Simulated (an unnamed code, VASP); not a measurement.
# N in VASP and in the unnamed code

```
N
1.0
     4.08406    0.00000    0.00000
     0.00000    4.08406    0.00000
     0.00000    0.00000    5.34591
N
4
Direct
  0.90428 0.90428 0.00000
  0.59572 0.40427 0.50000
  0.09573 0.09573 0.00000
  0.40427 0.59572 0.51000
```

Alike in both runs: task single point; functional r2SCAN; k mesh 3 × 3 × 2; no spin polarisation.

```csv
,VASP,unnamed code
version,VASP 6.6.1,unnamed code
potentials or method,"VASP PAW PBE potentials, release 64 (N_h), cutoff 1460 eV","plane waves, PAW"
occupations,"gaussian, width 0.01 eV",fixed
valence electrons in the cell,20,20
```

The unnamed code gave:

| Property | Result |
| --- | --- |
| rms of the force components (eV/Å) | 1.103 |

Task: Which values does VASP return?

Result: rms of the force components (eV/Å): 1.127.

VASP's potentials were made for PBE, not for r2SCAN. Atom by atom the forces differ by 0.024 eV/Å (rms over components).

The k mesh is coarse, so the values compare programs but aren't converged.
